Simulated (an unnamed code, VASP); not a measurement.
# Two plane-wave programs on Pb

File POSCAR:

```
Pb
1.0
    3.5730140000      0.0000000000      0.0000000000
   -1.7865070000      3.0943240000      0.0000000000
    0.0000000000      0.0000000000      5.5998030000
Pb
2
Direct
    0.3333300000      0.6666700000      0.2500000000
    0.6666600000      0.3333300000      0.7500000000
```

File INCAR.step1:

```
SYSTEM = Pb
PREC = Accurate ; ENCUT = 550
ISMEAR = -1 ; SIGMA = 0.1
LREAL = .False. ; LASPH = .True.
NELM = 120 ; NBANDS = 21
GGA = PE ; ALGO = Normal
EDIFF = 1E-5 ; LWAVE = .True.
LCHARG = .False. ; GGA_COMPAT = .False.
```

INCAR.step2

```
SYSTEM = Pb
PREC = Accurate ; ENCUT = 550
EDIFF = 1E-6 ; ISMEAR = -1
SIGMA = 0.1 ; LREAL = .False.
LASPH = .True. ; NELM = 120
ALGO = Normal ; ISIF = 2
LWAVE = .False. ; LCHARG = .False.
METAGGA = R2SCAN ; LMIXTAU = .True.
NBANDS = 21 ; ISTART = 1
GGA_COMPAT = .False.
```

KPOINTS

```
Automatic mesh
0
Gamma
  11 11 6
  0 0 0
```

Input for the unnamed code:

```yaml
crystal:
  lattice:
    - [3.573014, 0.0, 0.0]
    - [-1.786507, 3.094324, 0.0]
    - [0.0, 0.0, 5.599803]
  atoms:
    - { symbol: Pb, position: [0.33333, 0.66667, 0.25] }
    - { symbol: Pb, position: [0.66666, 0.33333, 0.75] }
  symmetry: { tolerance: 0.0003 }
kpoints:
  mp_grid: { grid: [11, 11, 6], shift: [0, 0, 0] }
  band_path:
    path:
      - [0.0, 0.0, 0.0]
      - [0.5, 0.0, 0.0]
      - [0.33333333, 0.33333333, 0.0]
      - [0.0, 0.0, 0.0]
      - [0.0, 0.0, 0.5]
      - [0.5, 0.0, 0.5]
      - [0.33333333, 0.33333333, 0.5]
      - [0.0, 0.0, 0.5]
      - [0.5, 0.0, 0.5]
      - [0.5, 0.0, 0.0]
      - [0.33333333, 0.33333333, 0.5]
    npoints: 6
magnetization:
  spin_polarized: false
scf:
  occupations: { method: fermi_dirac }
  lower_state_search: "off"
  max_iter: 200
hamiltonian:
  pseudopotentials: { kind: paw }
  xc: r2scan
basis:
  ecutwfc: 500
  fft_grid_basis: typed
output:
  forces: true
  stress: true
  eigenvalues: true
  bader: true
  populations: true
  elf: true
  write_potential: true
  volumetric_format: npy
  dos:
    e_range: [-12, 8]
    de: 0.05
    projected: { site_lists: { Pb: [Pb] } }
checkpoint:
  read: saved_state
```

Alike in both runs: task single point; functional r2SCAN; k mesh 11 × 11 × 6; no spin polarisation.

|  | VASP | unnamed code |
| --- | --- | --- |
| version | VASP 6.6.1 | unnamed code |
| potentials or method | VASP PAW PBE potentials, release 64 (Pb_d) | PAW plane waves |
| plane-wave cutoff (eV) | 550 | 500 |
| occupations | fermi-dirac, width 0.1 eV | fermi-dirac |
| valence electrons in the cell | 28 | 28 |

|  | VASP | unnamed code | unnamed code less VASP |
| --- | --- | --- | --- |
| pressure (GPa) | 0.1 | 0.1 | -0.01 |
| traceless stress, the component that is largest in VASP (GPa) | 1.75 | 1.76 | +0.004 |

VASP's potentials were made for PBE, not for r2SCAN. The unnamed code's warnings: structure snapped to symmetry.

Neither program's run includes spin-orbit coupling.
